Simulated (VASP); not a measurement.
Input of a VASP 6.6.1 run:

Contents of INCAR:

```
PREC = Accurate
ENCUT = 520
EDIFF = 1E-6
ISMEAR = 0
SIGMA = 0.05
LREAL = False
LASPH = True
NELM = 150
ALGO = Normal
ISIF = 2
LWAVE = False
LCHARG = False
ISPIN = 2
MAGMOM = 0.05 0.05 0 0
LORBIT = 11
LMAXMIX = 6
GGA = PS
NBANDS = 31
```

File KPOINTS:

```
Automatic mesh
0
Gamma
  6 6 4
```

File POSCAR:

```
PaS
1.0
    3.7148905792      0.0000000000      0.0000000000
   -1.8574452896      3.2171896139      0.0000000000
    0.0000000000      0.0000000000      7.1408209145
Pa S
2 2
Direct
    0.3333333333      0.6666666667      0.2500000000
    0.6666666667      0.3333333333      0.7500000000
    0.0000000000      0.0000000000      0.0000000000
    0.0000000000      0.0000000000      0.5000000000
```

Potentials or basis: VASP PAW PBE potentials, release 64 (Pa, S).

The run is started by

```bash
$ cat potpaw_PBE.64/Pa/POTCAR potpaw_PBE.64/S/POTCAR > POTCAR
$ mpirun -np 1 vasp_std > vasp.out
```

**Question.** Estimate the band gap on the k mesh.

**Answer.** Zero (filled and empty bands overlap).

**Question.** What does it give for the pressure?

**Answer.** -7.0 GPa.

**Question.** Predict the net moment.

**Answer.** 0.00 μB per cell.

Stress tensor (GPa, compression positive):
```
-6.85  0.00  0.00
 0.00 -6.85  0.00
 0.00  0.00 -7.39
```

Caveat: the cell stands under tension; the PAW data sets were made with another functional, which shifts forces and pressure a little; spin-orbit coupling is left out, which moves the levels of the heavy elements.

The PBEsol single point behind this (4 atoms in its input) took 50 s (wall time) on one MPI rank of Intel Xeon 6975P-C (Granite Rapids). The host was shared with other jobs, which can slow a run.
